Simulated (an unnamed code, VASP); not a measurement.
# Two plane-wave programs on CrCuO2

```
Cu O Cr
1.0
     1.48670    0.85835    5.70000
    -1.48670    0.85835    5.70000
     0.00000   -1.71669    5.70000
Cu O Cr
1 2 1
Direct
  0.00000 0.00000 0.00000
  0.10792 0.10792 0.10792
  0.89208 0.89208 0.89208
  0.50000 0.50000 0.50000
```

Alike in both runs: task single point; functional PBE; k mesh 8 × 8 × 8; occupations fermi-dirac, width 0.02 eV; collinear spin; Hubbard terms Cr d U = 5.8 eV, Cu d U = 6.7 eV.

|  | VASP | unnamed code |
| --- | --- | --- |
| version | VASP 6.6.1 | unnamed code |
| potentials or method | VASP PAW PBE potentials, release 64 (Cu, O, Cr_pv) | PAW, plane waves, scalar-relativistic |
| plane-wave cutoff (eV) | 600 | 420 |
| valence electrons in the cell | 35 | 45 |

The unnamed code gave:

* pressure (GPa): 10.8
* traceless stress, the component that is largest in VASP (GPa): 2.07
* rms of the force components (eV/Å): 0.084
* net moment per atom (μB): 0.75
* size of the moment on the site where the two differ most (μB): 2.52

Question: Which values does VASP return?

Answer: Pressure (GPa): 10.8; traceless stress, the component that is largest in VASP (GPa): -3.87; rms of the force components (eV/Å): 0.304; net moment per atom (μB): 0.75; size of the moment on the site where the two differ most (μB): 3.01.

Site moments also hang on the region over which each program counts them. The programs project onto different local orbitals, so the same U acts differently, and such runs can settle in different states. Atom by atom the forces differ by 0.388 eV/Å (rms over components). VASP's potentials hold 35 valence electrons a cell and the unnamed code's 45, so a difference there can come from the potentials and not from the codes.
